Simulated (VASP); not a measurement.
Here is a VASP 6.6.1 calculation.

Contents of INCAR:

```
SYSTEM = Au
  PREC = Accurate
  ENCUT = 520
  EDIFF = 1E-6
  ISMEAR = 0
  SIGMA = 0.1
  LREAL = Auto
  LASPH = .True.
  NELM = 60
  ALGO = Normal
  ISIF = 2
  LWAVE = .False.
  LCHARG = .False.
  GGA = PE
  NBANDS = 126
  LUSENCCL = .False.
```

File KPOINTS:

```
Automatic mesh
0
Gamma
  8 6 3
  0 0 0
```

File POSCAR:

```
Au
1.0
    4.1581133030      0.0000000000      0.0000000000
    0.0000000000      6.5745544032      0.0000000000
    0.0000000000      0.0000000000     13.4491088064
Au
20
Direct
    0.0000000000      0.6000000000      0.0733270267
    0.0000000000      0.4000000000      0.3666351335
    0.5000000000      0.3000000000      0.0244423422
    0.5000000000      0.9000000000      0.1222117112
    0.5000000000      0.1000000000      0.3177504490
    0.5000000000      0.7000000000      0.4155198179
    0.5000000000      0.5000000000      0.2199810801
    0.0000000000      0.2000000000      0.1710963956
    0.0000000000      0.8000000000      0.2688657646
    0.0000000000      1.0000000000      0.4644045024
    0.5000000000      0.6000000000      0.9155198179
    0.5000000000      0.4000000000      0.6222117112
    0.0000000000      0.3000000000      0.9644045024
    0.0000000000      0.9000000000      0.8666351335
    0.0000000000      0.1000000000      0.6710963956
    0.0000000000      0.7000000000      0.5733270267
    0.0000000000      0.5000000000      0.7688657646
    0.5000000000      0.2000000000      0.8177504490
    0.5000000000      0.8000000000      0.7199810801
    0.5000000000      1.0000000000      0.5244423422
```

Potentials or basis: VASP PAW PBE potentials, release 64 (Au).

The run is started by

```sh
$ cat potpaw_PBE.64/Au/POTCAR > POTCAR
$ mpirun -np 1 vasp_std > vasp.out
```

Task: Estimate the band gap on the k mesh.

Result: Zero (bands 110 and 111 overlap by 1.46 eV).

Task: Estimate the pressure.

Result: 16.9 GPa.

Task: Predict the largest force.

Result: 9.114 eV/Å.

Forces in eV/Å, atoms in the order of the input:
```
Au   0.000  3.424  1.941
Au   0.000  0.041  0.219
Au   0.000 -3.054  8.587
Au   0.000 -0.041 -0.219
Au   0.000  0.473 -0.359
Au   0.000 -3.424 -1.941
Au   0.000  0.083  0.229
Au   0.000 -0.473  0.359
Au   0.000 -0.083 -0.229
Au   0.000  3.054 -8.587
Au   0.000  3.424 -1.941
Au   0.000  0.041 -0.219
Au   0.000 -3.054 -8.587
Au   0.000 -0.041  0.219
Au   0.000  0.473  0.359
Au   0.000 -3.424  1.941
Au   0.000  0.083 -0.229
Au   0.000 -0.473 -0.359
Au   0.000 -0.083  0.229
Au   0.000  3.054  8.587
```

Caveat: spin-orbit coupling is left out, which moves the levels of the heavy elements.

Cost: the PBE single point behind this (20 atoms in its input) took 7.4 min of wall time on one NVIDIA H100 GPU, with one MPI rank of AMD EPYC 7R13 (Zen 3). The host and GPU were shared, so the time is rough.
